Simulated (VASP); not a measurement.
# CoO (Fm-3m) in VASP: single point with PBE+U

Aim: the single point of CoO with PBE+U.

All numbers are computed with VASP 6.6.1; they aren't measurements. Logs are shortened: lines on timing, memory, paths and dates and some standing lists are left out, and cuts for length are marked.

### 1 The cell of the first run

It takes space group Fm-3m (No. 225, cubic). The conventional cell has a = 4.263 Å, b = 4.263 Å, c = 4.263 Å, α = 90.00°, β = 90.00°, γ = 90.00°. Co (site symmetry m-3m) has 6 O at 2.13 Å within 2.8 Å. Within 2.8 Å of O (site symmetry m-3m) lie 6 Co at 2.13 Å.

### 2 Single point, PBE+U

Contents of INCAR:

```
PREC = Accurate
ENCUT = 520
EDIFF = 1E-6
ISMEAR = 0
SIGMA = 0.05
LREAL = False
LASPH = True
NELM = 150
ALGO = Normal
ISIF = 2
LWAVE = False
LCHARG = True
LMAXMIX = 4
LDAU = True
LDAUTYPE = 2
LDAUL = 2 -1
LDAUU = 3.3 0
LDAUJ = 0 0
LDAUPRINT = 1
GGA = PE
LELF = True
LVHAR = True
NBANDS = 14
```

Contents of KPOINTS:

```
Automatic mesh
0
Gamma
  10 10 10
```

Contents of POSCAR:

```
CoO
1.0
    0.0000000000      2.1315016559      2.1315016559
    2.1315016559      0.0000000000      2.1315016559
    2.1315016559      2.1315016559      0.0000000000
Co O
1 1
Direct
    0.0000000000      0.0000000000      0.0000000000
    0.5000000000      0.5000000000      0.5000000000
```

Potentials or basis: VASP PAW PBE potentials, release 64 (Co, O).

Run with:

```console
> cat potpaw_PBE.64/Co/POTCAR potpaw_PBE.64/O/POTCAR > POTCAR
> mpirun -np 1 vasp_std > vasp.out
```

OUTCAR:

```text
PREC = Accurate
   ENCUT = 520
   EDIFF = 1E-6
   ISMEAR = 0
   LREAL = False
   LASPH = True
   NELM = 150
   ISIF = 2
   GGA = PE

 ion  position               nearest neighbor table
   1  0.000  0.000  0.000-   2 2.13   2 2.13   2 2.13   2 2.13   2 2.13   2 2.13
   2  0.500  0.500  0.500-   1 2.13   1 2.13   1 2.13   1 2.13   1 2.13   1 2.13

  LATTYP: Found a face centered cubic cell.
 ALAT       =     4.2630033118

  Lattice vectors:

 A1 = (   0.0000000000,   2.1315016559,   2.1315016559)
 A2 = (   2.1315016559,   0.0000000000,   2.1315016559)
 A3 = (   2.1315016559,   2.1315016559,   0.0000000000)

Analysis of symmetry for initial positions (statically):
=====================================================================
 Subroutine PRICEL returns:
 Original cell was already a primitive cell.

 Routine SETGRP: Setting up the symmetry group for a
 face centered cubic supercell.

 Subroutine GETGRP returns: Found 48 space group operations
 (whereof 48 operations were pure point group operations)
 out of a pool of 48 trial point group operations.

The static configuration has the point symmetry O_h .

Analysis of symmetry for dynamics (positions and initial velocities):
=====================================================================
 Subroutine PRICEL returns:
 Original cell was already a primitive cell.

 Routine SETGRP: Setting up the symmetry group for a
 face centered cubic supercell.

 Subroutine GETGRP returns: Found 48 space group operations
 (whereof 48 operations were pure point group operations)
 out of a pool of 48 trial point group operations.

The dynamic configuration has the point symmetry O_h .

 Subroutine INISYM returns: Found 48 space group operations
 (whereof 48 operations are pure point group operations),
 and found     1 'primitive' translations

----------------------------------------------------------------------------------------

                                     Primitive cell

  volume of cell :      19.3681

  direct lattice vectors                    reciprocal lattice vectors
     0.000000000  2.131501656  2.131501656    -0.234576407  0.234576407  0.234576407
     2.131501656  0.000000000  2.131501656     0.234576407 -0.234576407  0.234576407
     2.131501656  2.131501656  0.000000000     0.234576407  0.234576407 -0.234576407

  length of vectors
     3.014398550  3.014398550  3.014398550     0.406298255  0.406298255  0.406298255

  position of ions in fractional coordinates (direct lattice)
     0.000000000  0.000000000  0.000000000
     0.500000000  0.500000000  0.500000000

  ion indices of the primitive-cell ions
   primitive index   ion index
                 1           1
                 2           2

----------------------------------------------------------------------------------------

 KPOINTS: Automatic mesh

Automatic generation of k-mesh.
 Grid dimensions read from file:
 generate k-points for:   10   10   10

 Generating k-lattice:

  Cartesian coordinates                     Fractional coordinates (reciprocal lattice)
    -0.023457641  0.023457641  0.023457641     0.100000000  0.000000000  0.000000000
     0.023457641 -0.023457641  0.023457641     0.000000000  0.100000000  0.000000000
     0.023457641  0.023457641 -0.023457641     0.000000000  0.000000000  0.100000000

  Length of vectors
     0.040629826  0.040629826  0.040629826

  Shift w.r.t. Gamma in fractional coordinates (k-lattice)
     0.000000000  0.000000000  0.000000000

 Subroutine IBZKPT returns following result:
[... 39 lines left out ...]
 SYSTEM =  unknown system
   PREC   = accura    normal or accurate (medium, high low for compatibility)
   ISTART =      0    job   : 0-new  1-cont  2-samecut
   ICHARG =      2    charge: 1-file 2-atom 10-const
   ISPIN  =      1    spin polarized calculation?
   LNONCOLLINEAR =      F non collinear calculations
   LSORBIT =      F    spin-orbit coupling
   LASPH  =      T    aspherical Exc in radial PAW
   ENCUT  =  520.0 eV  38.22 Ry    6.18 a.u.   5.60  5.60  5.60*2*pi/ulx,y,z
   NELM   =    150;   NELMIN=  2; NELMDL= -5     # of ELM steps
   EDIFF  = 0.1E-05   stopping-criterion for ELM
   LREAL  =      F    real-space projection
   EDIFFG = 0.1E-04   stopping-criterion for IOM
   NSW    =      0    number of steps for IOM
   IBRION =     -1    ionic relax: 0-MD 1-quasi-New 2-CG
   NFREE  =      0    steps in history (QN), initial steepest desc. (CG)
   ISIF   =      2    stress and relaxation
   ISYM   =      2    0-nonsym 1-usesym 2-fastsym
   POTIM  = 0.5000    time-step for ionic-motion
   TEBEG  =    0.0;   TEEND  =   0.0 temperature during run
   PSTRESS=    0.0 pullay stress
   NELECT =      15.0000    total number of electrons
   NUPDOWN=      -1.0000    fix difference up-down
   EMIN   =  10.00;   EMAX   =-10.00  energy-range for DOS
   EFERMI =   0.00;   METHOD = LEGACY
   ISMEAR =     0;   SIGMA  =   0.05  broadening in eV -4-tet -1-fermi 0-gaus
   EFERMI_NEDOS =   21; number of points for ismear=-14 and -15
   IALGO  =     38    algorithm
   IMIX   =      4    mixing-type and parameters
     AMIX     =   0.40;   BMIX     =  1.00
     AMIX_MAG =   1.60;   BMIX_MAG =  1.00
  volume/ion in A,a.u.               =       9.68        65.35
  Fermi-wavevector in a.u.,A,eV,Ry     =   1.503406  2.841025 30.752286  2.260229
  Thomas-Fermi vector in A             =   2.614520
   LORBIT       =      0    0 simple, 1 ext, 2 COOP (PROOUT), +10 PAW based schemes
 LDA+U is selected, type is set to LDAUTYPE =  2
   angular momentum for each species LDAUL =     2   -1
   U (eV)           for each species LDAUU =   3.3  0.0
   J (eV)           for each species LDAUJ =   0.0  0.0
   GGA     = PE    functional components
   LHFCALC =     F    Hartree Fock is set to
   AEXX    =    0.0000 exact exchange contribution
   IVDW    =     0    specifies the selected vdW correction
   LEPSILON=     F    determine dielectric tensor
   LRPA    =     F    only Hartree local field effects (RPA)
 non-spin polarized calculation
 Gauss-broadening in eV      SIGMA  =   0.05
  energy-cutoff  :      520.00
  volume of cell :       19.37
 maximum number of plane-waves:       544
 NGX is ok and might be reduce to    24
   NGX = 11   NGY = 11   NGZ = 11

atom =   1  type =  1  l = 2

 onsite density matrix

spin component  1

  0.9584  0.0000  0.0000 -0.0000  0.0000
  0.0000  0.9584 -0.0000  0.0000  0.0000
  0.0000 -0.0000  0.4040  0.0000  0.0000
 -0.0000  0.0000  0.0000  0.9584  0.0000
  0.0000  0.0000  0.0000  0.0000  0.4040

spin component  2

  0.9584  0.0000  0.0000 -0.0000  0.0000
  0.0000  0.9584 -0.0000  0.0000  0.0000
  0.0000 -0.0000  0.4040  0.0000  0.0000
 -0.0000  0.0000  0.0000  0.9584  0.0000
  0.0000  0.0000  0.0000  0.0000  0.4040

 occupancies and eigenvectors

  o =  0.4040  v =  0.0000 -0.0000 -0.9703 -0.0000 -0.2419  0.0000  0.0000  0.0000  0.0000  0.0000      0.0000  0.0000  0.0000  0.0000  0.0000  0.0000  0.0000  0.0000  0.0000  0.0000
  o =  0.4040  v =  0.0000  0.0000  0.0000  0.0000  0.0000  0.0000 -0.0000 -0.9703 -0.0000 -0.2419      0.0000  0.0000  0.0000  0.0000  0.0000  0.0000  0.0000  0.0000  0.0000  0.0000
  o =  0.4040  v =  0.0000  0.0000 -0.2419 -0.0000  0.9703  0.0000  0.0000  0.0000  0.0000  0.0000      0.0000  0.0000  0.0000  0.0000  0.0000  0.0000  0.0000  0.0000  0.0000  0.0000
  o =  0.4040  v =  0.0000  0.0000  0.0000  0.0000  0.0000  0.0000  0.0000 -0.2419 -0.0000  0.9703      0.0000  0.0000  0.0000  0.0000  0.0000  0.0000  0.0000  0.0000  0.0000  0.0000
  o =  0.9584  v =  0.0000  0.0000  0.0000  0.0000  0.0000  0.0000 -0.9999 -0.0000  0.0160  0.0000      0.0000  0.0000  0.0000  0.0000  0.0000  0.0000  0.0000  0.0000  0.0000  0.0000
  o =  0.9584  v =  0.0000 -0.9999 -0.0000  0.0160  0.0000  0.0000  0.0000  0.0000  0.0000  0.0000      0.0000  0.0000  0.0000  0.0000  0.0000  0.0000  0.0000  0.0000  0.0000  0.0000
  o =  0.9584  v =  0.0000  0.0000  0.0000  0.0000  0.0000  0.0000 -0.0160  0.0000 -0.9999 -0.0000      0.0000  0.0000  0.0000  0.0000  0.0000  0.0000  0.0000  0.0000  0.0000  0.0000
  o =  0.9584  v =  0.0000 -0.0160  0.0000 -0.9999 -0.0000  0.0000  0.0000  0.0000  0.0000  0.0000      0.0000  0.0000  0.0000  0.0000  0.0000  0.0000  0.0000  0.0000  0.0000  0.0000
  o =  0.9584  v =  1.0000  0.0000  0.0000  0.0000  0.0000  0.0000  0.0000  0.0000  0.0000  0.0000      0.0000  0.0000  0.0000  0.0000  0.0000  0.0000  0.0000  0.0000  0.0000  0.0000
  o =  0.9584  v =  0.0000  0.0000  0.0000  0.0000  0.0000  1.0000  0.0000  0.0000  0.0000  0.0000      0.0000  0.0000  0.0000  0.0000  0.0000  0.0000  0.0000  0.0000  0.0000  0.0000

 number of electron      15.0000008 magnetization

 Free energy of the ion-electron system (eV)
  ---------------------------------------------------
  ext. energy  EPLUGINS =         0.00000000
  ---------------------------------------------------
  free energy    TOTEN  =       -10.46689231 eV

  energy without entropy =      -10.46281402  energy(sigma->0) =      -10.46485316

 E-fermi :   7.8935     XC(G=0): -12.3708

 val. band max:        7.8923331773   @ k =   0.5000   0.3000   0.1000
 cond. band min:       7.9032481506   @ k =  -0.3000   0.3000   0.0000
 fundamental gap:      0.0109149733
 Fermi energy:         7.8935427415

 k-point     1 :       0.0000    0.0000    0.0000
  band No.  band energies     occupation
      1     -12.5231      2.00000
      2       4.4820      2.00000
      3       4.4820      2.00000
      4       4.4820      2.00000
      5       4.9042      2.00000
      6       4.9042      2.00000
      7       4.9043      2.00000
      8       6.9906      2.00000
      9       6.9907      2.00000
     10       9.0617      0.00000
     11      24.8062      0.00000
     12      25.4857      0.00000
     13      25.4857      0.00000
     14      25.4857      0.00000
[... 377 lines left out ...]
      1     -11.4871      2.00000
      2       0.9779      2.00000
      3       2.8979      2.00000
      4       3.2105      2.00000
      5       4.5063      2.00000
      6       6.0482      2.00000
      7       6.0839      2.00000
      8       7.5587      2.00000
      9       8.1722      0.00000
     10      14.2586      0.00000
     11      18.3867      0.00000
     12      19.4142      0.00000
     13      23.4970      0.00000
     14      24.1954      0.00000

 [... further k-points ...]
[... 5 lines left out ...]
  --------------------------------------------------------------------------------------
  -------------------------------------------------------------------------------------
  Total       -2.4052286     -2.4052286     -2.4052286      0.0000000     -0.0000000      0.0000000
  in kB     -198.9664848   -198.9664848   -198.9664848      0.0000000     -0.0000000      0.0000000
  external PRESSURE =    -198.9664848 kB  Pullay stress =       0.0000000 kB

 VOLUME and BASIS-vectors are now :
 -----------------------------------------------------------------------------
  energy-cutoff  :      520.00
  volume of cell :       19.37
      direct lattice vectors                 reciprocal lattice vectors
     0.000000000  2.131501656  2.131501656    -0.234576407  0.234576407  0.234576407
     2.131501656  0.000000000  2.131501656     0.234576407 -0.234576407  0.234576407
     2.131501656  2.131501656  0.000000000     0.234576407  0.234576407 -0.234576407

 POSITION                                       TOTAL-FORCE (eV/Angst)
 -----------------------------------------------------------------------------------
      0.00000      0.00000      0.00000         0.000000      0.000000      0.000000
      2.13150      2.13150      2.13150        -0.000000     -0.000000      0.000000
 -----------------------------------------------------------------------------------
    total drift:                                0.000000     -0.000000     -0.000000

  FREE ENERGIE OF THE ION-ELECTRON SYSTEM (eV)
  ---------------------------------------------------
  free  energy   TOTEN  =       -10.4668923076 eV

  energy  without entropy=      -10.4628140221  energy(sigma->0) =      -10.46485316
```

Run time: 10 s. Hardware: 1 thread of AMD EPYC 7R13, shared host; peak memory 0.14 GiB.

What came out:

| Quantity | Value |
| --- | --- |
| Free energy | -10.4669 eV |
| Pressure | -19.9 GPa |

Eigenvalues of the final occupation matrices:
```csv
site,spin,trace,eigenvalues
site 1 d,1,3.68,0.40 0.40 0.96 0.96 0.96
site 1 d,2,3.68,0.40 0.40 0.96 0.96 0.96
```

Caveat: an odd number of electrons without spin polarisation forces a metal; a magnetic or distorted state may lie lower; the run has no spin polarisation; U without spin polarisation on a metal has little footing. Spin polarisation is off, so any magnetic state and its effect on volume and gap are missing.
